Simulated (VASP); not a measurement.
Here is a VASP 6.6.1 calculation.

File INCAR:

```
SYSTEM = CoPdO2
PREC = Accurate
ENCUT = 520
EDIFF = 1E-6
ISMEAR = 0
SIGMA = 0.1
LREAL = .FALSE.
LASPH = .TRUE.
NELM = 100
ALGO = Normal
ISIF = 2
LWAVE = .FALSE.
LCHARG = .TRUE.
GGA = PS
LELF = .TRUE.
LVHAR = .TRUE.
NBANDS = 24
```

Contents of KPOINTS:

```
regular mesh
0
G
  9 9 9
  0 0 0
```

File POSCAR:

```
CoPdO2
1.0
    1.4073991836      0.8125622975      5.8814634908
   -1.4073991836      0.8125622975      5.8814634908
    0.0000000000     -1.6251245950      5.8814634908
Co Pd O
1 1 2
Direct
    0.5000000000      0.5000000000      0.5000000000
    0.0000000000      0.0000000000      0.0000000000
    0.1125343146      0.1125343146      0.1125343146
    0.8874656854      0.8874656854      0.8874656854
```

Potentials or basis: VASP PAW PBE potentials, release 64 (Co, Pd, O).

Launch:

```sh
$ cat potpaw_PBE.64/Co/POTCAR potpaw_PBE.64/Pd/POTCAR potpaw_PBE.64/O/POTCAR > POTCAR
$ mpirun -np 1 vasp_std > vasp.out
```

Predict the pressure.

-0.3 GPa.

What does it give for the largest force?

0.031 eV/Å.

Stress tensor (GPa, compression positive):
```
-0.23  0.00  0.00
 0.00 -0.23  0.00
 0.00  0.00 -0.44
```

Caveat: the PAW data sets were made with another functional, which shifts forces and pressure a little; an odd number of electrons without spin polarisation forces a metal; a magnetic or distorted state may lie lower; the run has no spin polarisation; semilocal functionals often make such compounds metallic where correlation or magnetic order opens a gap, which also shifts bond lengths. Spin polarisation is off, so any magnetic state and its effect on volume and gap are missing.

Time and hardware: the PBEsol single point behind this (4 atoms in its input) took 3.5 min of wall time on one MPI rank of Intel Xeon 6975P-C (Granite Rapids). The host was shared with other jobs, which can slow a run.
